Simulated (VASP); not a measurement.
# Cs3HS (Pm-3m) in VASP: vibrations by perturbation theory with PBE

Aim: the vibrations by perturbation theory of Cs3HS with PBE.

All numbers are computed with VASP 6.6.1; they aren't measurements. Logs are shortened: lines on timing, memory, paths and dates and some standing lists are left out, and cuts for length are marked.

## Step 1: The cell of the first run

It takes space group Pm-3m (No. 221, cubic). The conventional cell has a = 5.693 Å, b = 5.693 Å, c = 5.693 Å, α = 90.00°, β = 90.00°, γ = 90.00°. Within 5.3 Å of S (site symmetry m-3m) lie 12 Cs at 4.03 Å and 8 H at 4.93 Å. Within 3.8 Å of H (site symmetry m-3m) lie 6 Cs at 2.85 Å. Within 3.8 Å of Cs (site symmetry 4/mmm) lie 2 H at 2.85 Å.

## Step 2: Vibrations by perturbation theory, PBE

INCAR

```
PREC = Accurate
ENCUT = 520
EDIFF = 1E-8
ISMEAR = 0
SIGMA = 0.01
LREAL = F
LASPH = T
NELM = 60
ALGO = Normal
ISIF = 2
LWAVE = F
LCHARG = T
GGA = PE
IBRION = 8
NSW = 1
LEPSILON = T
```

KPOINTS

```
Automatic mesh
0
Gamma
  6 6 6
```

POSCAR

```
Cs3HS
1.0
    5.6928000000      0.0000000000      0.0000000000
    0.0000000000      5.6928000000      0.0000000000
    0.0000000000      0.0000000000      5.6928000000
S H Cs
1 1 3
Direct
    0.0000000000      0.0000000000      0.0000000000
    0.5000000000      0.5000000000      0.5000000000
    0.5000000000      0.5000000000      0.0000000000
    0.5000000000      0.0000000000      0.5000000000
    0.0000000000      0.5000000000      0.5000000000
```

Potentials or basis: VASP PAW PBE potentials, release 64 (S, H, Cs_sv).

On the command line:

```
cat potpaw_PBE.64/S/POTCAR potpaw_PBE.64/H/POTCAR potpaw_PBE.64/Cs_sv/POTCAR > POTCAR
mpirun -np 1 vasp_std > vasp.out
```

OUTCAR:

```text
PREC = Accurate
   ENCUT = 520
   EDIFF = 1E-8
   ISMEAR = 0
   LREAL = F
   LASPH = T
   NELM = 60
   ISIF = 2
   GGA = PE
   IBRION = 8
   NSW = 1
   LEPSILON = T

 ion  position               nearest neighbor table
   1  0.000  0.000  0.000-
   2  0.500  0.500  0.500-
   3  0.500  0.500  0.000-
   4  0.500  0.000  0.500-
   5  0.000  0.500  0.500-

  LATTYP: Found a simple cubic cell.
 ALAT       =     5.6928000000

  Lattice vectors:

 A1 = (   5.6928000000,   0.0000000000,   0.0000000000)
 A2 = (   0.0000000000,   5.6928000000,   0.0000000000)
 A3 = (   0.0000000000,   0.0000000000,   5.6928000000)

Analysis of symmetry for initial positions (statically):
=====================================================================
 Subroutine PRICEL returns:
 Original cell was already a primitive cell.

 Routine SETGRP: Setting up the symmetry group for a
 simple cubic supercell.

 Subroutine GETGRP returns: Found 48 space group operations
 (whereof 48 operations were pure point group operations)
 out of a pool of 48 trial point group operations.

The static configuration has the point symmetry O_h .

Analysis of symmetry for dynamics (positions and initial velocities):
=====================================================================
 Subroutine PRICEL returns:
 Original cell was already a primitive cell.

 Routine SETGRP: Setting up the symmetry group for a
 simple cubic supercell.

 Subroutine GETGRP returns: Found 48 space group operations
 (whereof 48 operations were pure point group operations)
 out of a pool of 48 trial point group operations.

The dynamic configuration has the point symmetry O_h .

 Subroutine INISYM returns: Found 48 space group operations
 (whereof 48 operations are pure point group operations),
 and found     1 'primitive' translations

----------------------------------------------------------------------------------------

                                     Primitive cell

  volume of cell :     184.4921

  direct lattice vectors                    reciprocal lattice vectors
     5.692800000  0.000000000  0.000000000     0.175660483  0.000000000  0.000000000
     0.000000000  5.692800000  0.000000000     0.000000000  0.175660483  0.000000000
     0.000000000  0.000000000  5.692800000     0.000000000  0.000000000  0.175660483

  length of vectors
     5.692800000  5.692800000  5.692800000     0.175660483  0.175660483  0.175660483

  position of ions in fractional coordinates (direct lattice)
     0.000000000  0.000000000  0.000000000
     0.500000000  0.500000000  0.500000000
     0.500000000  0.500000000  0.000000000
     0.500000000  0.000000000  0.500000000
     0.000000000  0.500000000  0.500000000

  ion indices of the primitive-cell ions
   primitive index   ion index
                 1           1
                 2           2
                 3           3
                 4           4
                 5           5

----------------------------------------------------------------------------------------

 KPOINTS: Automatic mesh

Automatic generation of k-mesh.
 Grid dimensions read from file:
 generate k-points for:    6    6    6

 Generating k-lattice:

  Cartesian coordinates                     Fractional coordinates (reciprocal lattice)
     0.029276747  0.000000000  0.000000000     0.166666667  0.000000000  0.000000000
     0.000000000  0.029276747  0.000000000     0.000000000  0.166666667  0.000000000
[... 639 lines left out ...]
 PIEZOELECTRIC TENSOR FIELD DIRECTION 3  (e Angst)
 -----------------------------------------------------------------------------
     0.00190  0.00000 -0.00000           ( -0.00000  0.00000 -0.00000)
     0.00000  0.00190  0.00000           (  0.00000 -0.00000  0.00000)
    -0.00000  0.00000 -0.00118           ( -0.00000  0.00000 -0.00000)

 PIEZOELECTRIC TENSOR FIELD DIRECTION 3  (C/m^2)
 -----------------------------------------------------------------------------
     0.00017  0.00000 -0.00000
     0.00000  0.00017  0.00000
    -0.00000  0.00000 -0.00010

[... ionic steps 4 to 9 ...]

--------------------------------------- Ionic step       10  -------------------------------------------

------------------------ aborting loop because EDIFF is reached ----------------------------------------

[... ionic steps 11 to 11 ...]

--------------------------------------- Ionic step       12  -------------------------------------------

 Free energy of the ion-electron system (eV)
  ---------------------------------------------------
  ---------------------------------------------------
  free energy    TOTEN  =        -0.19364608 eV

  energy without entropy =       -0.19364608

------------------------ aborting loop because EDIFF is reached ----------------------------------------

 INTERNAL STRAIN TENSOR  FOR ION    3  DIRECTION 3   (eV/Angst):
 -----------------------------------------------------------------------------
    -0.00288  0.00000  0.00000
     0.00000 -0.00288 -0.00000
     0.00000  0.00000 -0.00879

 MACROSCOPIC STATIC DIELECTRIC TENSOR (including local field effects in DFT)
 ------------------------------------------------------
           4.050051    -0.000000     0.000000
           0.000000     4.050051     0.000000
           0.000000     0.000000     4.050051
 ------------------------------------------------------

 PIEZOELECTRIC TENSOR (including local field effects)  for field in x, y, z        (e  Angst)
          XX          YY          ZZ          XY          YZ          ZX
  --------------------------------------------------------------------------------
  x     0.00000     0.00000     0.00000     0.00000     0.00000     0.00000
  y     0.00000     0.00000     0.00000     0.00000     0.00000     0.00000
  z     0.00000     0.00000     0.00000     0.00000     0.00000     0.00000

 PIEZOELECTRIC TENSOR (including local field effects)  for field in x, y, z        (C/m^2)
          XX          YY          ZZ          XY          YZ          ZX
  --------------------------------------------------------------------------------
  x     0.00000     0.00000     0.00000     0.00000     0.00000     0.00000
  y     0.00000     0.00000     0.00000     0.00000     0.00000     0.00000
  z     0.00000     0.00000     0.00000     0.00000     0.00000     0.00000

 BORN EFFECTIVE CHARGES (including local field effects) (in |e|, cummulative output)
 ---------------------------------------------------------------------------------
 ion    1
    1    -2.54563     0.00000    -0.00000
    2     0.00000    -2.54563     0.00000
    3    -0.00000     0.00000    -2.54563
 ion    2
    1    -1.20492     0.00000    -0.00000
    2    -0.00000    -1.20492    -0.00000
    3    -0.00000     0.00000    -1.20492
 ion    3
    1     1.28139    -0.00000     0.00000
    2     0.00000     1.28139    -0.00000
    3     0.00000     0.00000     1.18776
 ion    4
    1     1.28139     0.00000     0.00000
    2    -0.00000     1.18776    -0.00000
    3     0.00000     0.00000     1.28139
 ion    5
    1     1.18776     0.00000     0.00000
    2     0.00000     1.28139     0.00000
    3     0.00000    -0.00000     1.28139

 INTERNAL STRAIN TENSOR FOR ION    5 for displacements in x,y,z  (eV/Angst):
          X           Y           Z          XY          YZ          ZX
  --------------------------------------------------------------------------------
  x     0.00000     0.00000     0.00000     0.00000     0.00000     0.00000
  y     0.00000     0.00000     0.00000     0.00000     0.00000     0.00000
  z     0.00000     0.00000     0.00000     0.00000     0.00000     0.00000

 SECOND DERIVATIVES (NOT SYMMETRIZED)
 ------------------------------------
               1X          1Y          1Z          2X          2Y          2Z          3X          3Y          3Z          4X          4Y          4Z          5X          5Y          5Z
  1X     0.100013   -0.000000    0.000000    0.084093   -0.000000    0.000000   -0.215383   -0.000000    0.000000   -0.215383   -0.000000   -0.000000    0.246661   -0.000000    0.000000
  1Y     0.000000    0.100013    0.000000    0.000000    0.084093    0.000000   -0.000000   -0.215383    0.000000   -0.000000    0.246661    0.000000   -0.000000   -0.215383   -0.000000
  1Z    -0.000000    0.000000    0.100013    0.000000    0.000000    0.084093    0.000000   -0.000000    0.246661    0.000000   -0.000000   -0.215383   -0.000000    0.000000   -0.215383
  2X     0.087049   -0.000000   -0.000000   -1.566005    0.000000   -0.000000   -0.098411   -0.000000   -0.000000   -0.098411   -0.000000   -0.000000    1.675779    0.000000   -0.000000
  2Y     0.000000    0.087049   -0.000000    0.000000   -1.566005   -0.000000   -0.000000   -0.098411   -0.000000    0.000000    1.675779    0.000000   -0.000000   -0.098411   -0.000000
  2Z    -0.000000    0.000000    0.087049   -0.000000    0.000000   -1.566005    0.000000   -0.000000    1.675779   -0.000000    0.000000   -0.098411   -0.000000    0.000000   -0.098411
  3X    -0.205737    0.000000    0.000000   -0.091680    0.000000    0.000000   -0.165937    0.000000    0.000000   -0.204123    0.000000    0.000000    0.667476    0.000000    0.000000
  3Y     0.000000   -0.205737    0.000000    0.000000   -0.091680    0.000000    0.000000   -0.165937    0.000000    0.000000    0.667476    0.000000    0.000000   -0.204123    0.000000
  3Z     0.000000   -0.000000    0.256978   -0.000000   -0.000000    1.682999   -0.000000   -0.000000   -3.274424    0.000000   -0.000000    0.667223    0.000000   -0.000000    0.667223
  4X    -0.205737    0.000000    0.000000   -0.091680    0.000000    0.000000   -0.204123    0.000000    0.000000   -0.165937    0.000000    0.000000    0.667476    0.000000    0.000000
  4Y     0.000000    0.256978    0.000000    0.000000    1.682999    0.000000   -0.000000    0.667223    0.000000   -0.000000   -3.274424    0.000000   -0.000000    0.667223   -0.000000
  4Z     0.000000    0.000000   -0.205737    0.000000    0.000000   -0.091680    0.000000    0.000000    0.667476    0.000000    0.000000   -0.165937    0.000000    0.000000   -0.204123
  5X     0.256978    0.000000    0.000000    1.682999    0.000000    0.000000    0.667223   -0.000000    0.000000    0.667223   -0.000000   -0.000000   -3.274424   -0.000000    0.000000
  5Y     0.000000   -0.205737    0.000000    0.000000   -0.091680    0.000000    0.000000   -0.204123    0.000000    0.000000    0.667476    0.000000    0.000000   -0.165937    0.000000
  5Z     0.000000    0.000000   -0.205737    0.000000    0.000000   -0.091680    0.000000    0.000000    0.667476    0.000000    0.000000   -0.204123    0.000000    0.000000   -0.165937

 Eigenvectors and eigenvalues of the dynamical matrix
 ----------------------------------------------------

   1 f  =   19.650028 THz   123.464768 2PiTHz  655.454385 cm-1    81.265950 meV
             X         Y         Z           dx          dy          dz
      0.000000  0.000000  0.000000    -0.007223   -0.005785    0.000000
      2.846400  2.846400  2.846400     0.777027    0.622403    0.000000
      2.846400  2.846400  0.000000     0.004279    0.003428    0.000000
      2.846400  0.000000  2.846400     0.004279   -0.058307    0.000000
      0.000000  2.846400  2.846400    -0.072792    0.003428   -0.000000
[... 105 lines left out ...]
  15 f/i=    1.218517 THz     7.656170 2PiTHz   40.645361 cm-1     5.039380 meV
             X         Y         Z           dx          dy          dz
      0.000000  0.000000  0.000000     0.078219    0.260089   -0.869128
      2.846400  2.846400  2.846400     0.002135    0.007098   -0.023717
      2.846400  2.846400  0.000000    -0.023515   -0.078189   -0.136217
      2.846400  0.000000  2.846400    -0.023515    0.040763    0.261280
      0.000000  2.846400  2.846400     0.012259   -0.078189    0.261280

--------------------------------------------------------------------------------------------------------

 MACROSCOPIC STATIC DIELECTRIC TENSOR IONIC CONTRIBUTION
 ------------------------------------------------------
           1.007635     0.000000    -0.000000
           0.000000     1.007635    -0.000000
          -0.000000    -0.000000     1.007635
 ------------------------------------------------------

 ELASTIC MODULI CONTR FROM IONIC RELAXATION (kBar)
 Direction    XX          YY          ZZ          XY          YZ          ZX
 --------------------------------------------------------------------------------
 XX           0.0000      0.0000      0.0000      0.0000      0.0000      0.0000
 YY           0.0000      0.0000      0.0000      0.0000      0.0000      0.0000
 ZZ           0.0000      0.0000      0.0000      0.0000      0.0000      0.0000
 XY           0.0000      0.0000      0.0000      0.0000      0.0000      0.0000
 YZ           0.0000      0.0000      0.0000      0.0000      0.0000      0.0000
 ZX           0.0000      0.0000      0.0000      0.0000      0.0000      0.0000
 --------------------------------------------------------------------------------

 PIEZOELECTRIC TENSOR IONIC CONTR  for field in x, y, z        (C/m^2)
          XX          YY          ZZ          XY          YZ          ZX
  --------------------------------------------------------------------------------
  x     0.00000     0.00000     0.00000     0.00000     0.00000     0.00000
  y     0.00000     0.00000     0.00000     0.00000     0.00000     0.00000
  z     0.00000     0.00000     0.00000     0.00000     0.00000     0.00000
```

Run time: 63 min. Hardware: 1 thread of Intel Xeon 8259CL, shared host; peak memory 0.94 GiB.

Results:

* Electronic dielectric tensor (diagonal): 4.05
* Born charges (mean of the diagonal): S -2.55; H -1.20; Cs +1.25 e
* Highest phonon frequency at Γ, LO-TO splitting left out: 655 cm⁻¹
* Most unstable mode: 41i cm⁻¹

Phonon frequencies in cm⁻¹ (negative: imaginary):
```
              q point                                      frequencies
(0.000, 0.000, 0.000)  -41 -41 -41 -9 -9 -9 1 1 1 67 67 67 655 655 655
```

Electronic dielectric tensor:
```
4.05 0.00 0.00
0.00 4.05 0.00
0.00 0.00 4.05
```

Born effective charge tensors (e):
atom 1, S
```
-2.55  0.00  0.00
 0.00 -2.55  0.00
 0.00  0.00 -2.55
```
atom 2, H
```
-1.20  0.00  0.00
 0.00 -1.20  0.00
 0.00  0.00 -1.20
```
atom 3, Cs
```
1.28 0.00 0.00
0.00 1.28 0.00
0.00 0.00 1.19
```
atom 4, Cs
```
1.28 0.00 0.00
0.00 1.19 0.00
0.00 0.00 1.28
```
atom 5, Cs
```
1.19 0.00 0.00
0.00 1.28 0.00
0.00 0.00 1.28
```

Caveat: some modes are imaginary; spin-orbit coupling is left out, which moves the levels of the heavy elements.
